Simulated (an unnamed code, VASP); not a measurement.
# TiH5 in VASP and in the unnamed code

Contents of INCAR:

```
  PREC = Accurate
  ENCUT = 500
  EDIFF = 1E-7
  ISMEAR = 0
  SIGMA = 0.1
  LREAL = F
  LASPH = T
  NELM = 120
  ALGO = Normal
  ISIF = 3
  LWAVE = F
  LCHARG = F
  GGA = PE
  IBRION = 2
  NSW = 90
  EDIFFG = -0.04
  GGA_COMPAT = F
  NELMIN = 4
```

The input KPOINTS:

```
regular mesh
0
Gamma
  6 6 6
```

The input POSCAR:

```
TiH5
1.0
    0.0000000000      2.9647580000      2.9647580000
    2.9647580000      0.0000000000      2.9647580000
    2.9647580000      2.9647580000      0.0000000000
Ti H
1 5
Direct
    0.0000000000      0.0000000000      0.0000000000
    0.7500000000      0.7500000000      0.7500000000
    0.3758891600      0.3758891600      0.8723325100
    0.3758891600      0.8723325100      0.3758891600
    0.3758891600      0.3758891600      0.3758891600
    0.8723325100      0.3758891600      0.3758891600
```

Input for the unnamed code:

```yaml
crystal:
  lattice:
    - [0.0, 2.964758, 2.964758]
    - [2.964758, 0.0, 2.964758]
    - [2.964758, 2.964758, 0.0]
  atoms:
    - { symbol: Ti, position: [0.0, 0.0, 0.0] }
    - { symbol: H, position: [0.75, 0.75, 0.75] }
    - { symbol: H, position: [0.37588916, 0.37588916, 0.87233251] }
    - { symbol: H, position: [0.37588916, 0.87233251, 0.37588916] }
    - { symbol: H, position: [0.37588916, 0.37588916, 0.37588916] }
    - { symbol: H, position: [0.87233251, 0.37588916, 0.37588916] }
basis:
  ecutwfc: 420
kpoints:
  mp_grid: { grid: [6, 6, 6] }
hamiltonian:
  xc: pbe
scf:
  occupations: { method: gaussian, width: 0.1 }
  lower_state_search: "off"
output:
  forces: true
  stress: true
  eigenvalues: true
relax:
  adjacent_minimum: "off"
  f_tol: 0.04
  max_steps: 70
  cell: { stress_tol: 0.4 }
```

Change from the starting cell: species swapped into the ZrCu5 type (F-43m, No. 216).

Alike in both runs: task relaxation of cell and atoms; functional PBE; k mesh 6 × 6 × 6; occupations gaussian, width 0.1 eV; no spin polarisation.

|  | VASP | unnamed code |
| --- | --- | --- |
| version | VASP 6.6.1 | unnamed code |
| potentials or method | VASP PAW PBE potentials, release 64 (Ti_sv, H) | scalar-relativistic, plane waves, PAW |
| plane-wave cutoff (eV) | 500 | 420 |
| valence electrons in the cell | 17 | 17 |

|  | VASP | unnamed code | unnamed code less VASP |
| --- | --- | --- | --- |
| gap on the k mesh at the Fermi level, each at its own relaxed structure (eV) | none | none | - |
| relaxed volume (Å³/atom) | 4.80 | 4.78 | -0.015 |
| relaxed length of the cell vector where the two differ most in proportion (Å) | 3.440 | 3.436 | -0.0036 |

A gap of «none» marks a metal or a gap that the smearing closes.

Noted on VASP's run: the volume moved by over 15 %.

Time and hardware:

- unnamed code: 8.2 s of wall time on 1 thread of an Intel Xeon Platinum 8488C (Sapphire Rapids), started by `dft run input.yaml --threads 1 --pin off --max-ram 2560MiB --backend cpu --events-out ev --progress --plain --runs-dir out`.

Each run was timed once on a shared host, so it is rough. The unnamed code's time covers its whole relaxation, of 8 steps. The unnamed code was a development build.
